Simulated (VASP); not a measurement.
Wanted: the native input for a VASP 6.6.1 run.

| Property | Result |
| --- | --- |
| Task | single point |
| Functional | r2SCAN |
| Potentials or basis | VASP PAW PBE potentials, release 64 (Au) |
| Cutoff | 520 eV |
| k mesh | 12 × 12 × 4 |
| Occupations | gaussian, width 0.1 eV |
| Spin | no spin polarisation |
| Dipole correction | no |
| Further INCAR settings | ALGO = Normal; EDIFF = 1e-06; NBANDS = 30 |

Crystal: Au.

```
Au
1.0
     2.91817    0.00000    0.00000
    -1.45909    2.52721    0.00000
     0.00000    0.00000    9.52182
Au
4
Cartesian
  0.0000 0.0000 0.0000
  0.0000 1.6848 2.3805
  0.0000 0.0000 4.7609
  1.4591 0.8424 7.1414
```

This isn't the form of Au at room conditions, which is fcc.

These files were run (other wordings do the same):

POSCAR

```
Au
1.0
    2.9181721517      0.0000000000      0.0000000000
   -1.4590860758      2.5272112160      0.0000000000
    0.0000000000      0.0000000000      9.5218155876
Au
4
Direct
    0.0000000000      0.0000000000      0.0000000000
    0.3333333333      0.6666666667      0.2500000000
    0.0000000000      0.0000000000      0.5000000000
    0.6666666667      0.3333333333      0.7500000000
```

INCAR.step1

```
ALGO     = Normal         # electronic algorithm
EDIFF    = 1E-4           # SCF threshold, eV
ENCUT    = 520            # plane-wave cutoff, eV
GGA      = PE             # functional
ISMEAR   = 0              # smearing method
LASPH    = True           # aspherical terms in the spheres
LCHARG   = False          # write CHGCAR
LREAL    = False          # projectors in reciprocal space
LWAVE    = True           # write WAVECAR
NBANDS   = 30             # bands
NELM     = 80             # most SCF steps
PREC     = Accurate       # precision mode
SIGMA    = 0.1            # smearing width, eV
```

INCAR.step2

```
ALGO     = Normal         # electronic algorithm
EDIFF    = 1E-6           # SCF threshold, eV
ENCUT    = 520            # plane-wave cutoff, eV
ISIF     = 2              # what is computed and relaxed
ISMEAR   = 0              # smearing method
ISTART   = 1            
LASPH    = True           # aspherical terms in the spheres
LCHARG   = True           # write CHGCAR
LELF     = True           # ELF
LMIXTAU  = True         
LREAL    = False          # projectors in reciprocal space
LVHAR    = True         
LWAVE    = False          # write WAVECAR
METAGGA  = R2SCAN         # meta-GGA
NBANDS   = 30             # bands
NELM     = 80             # most SCF steps
PREC     = Accurate       # precision mode
SIGMA    = 0.1            # smearing width, eV
```

KPOINTS

```
k-points
0
Gamma
  12 12 4
```

Potentials or basis: VASP PAW PBE potentials, release 64 (Au).

The run is started by

```bash
$ cat potpaw_PBE.64/Au/POTCAR > POTCAR
$ cp INCAR.step1 INCAR
$ mpirun -np 1 vasp_std > vasp.out
$ cp INCAR.step2 INCAR
$ mpirun -np 1 vasp_std > vasp.out
```

Results of the run:

```json
{
 "Pressure": "0.4 GPa",
 "Band gap on the k mesh": "zero (bands 22 and 23 overlap by 5.30 eV)"
}
```

Caveat: the PAW data sets were made with another functional, which shifts forces and pressure a little; spin-orbit coupling is left out, which moves the levels of the heavy elements.

It took 22 min on 1 thread of AMD EPYC 7571, on a shared host, peak memory 0.22 GiB.
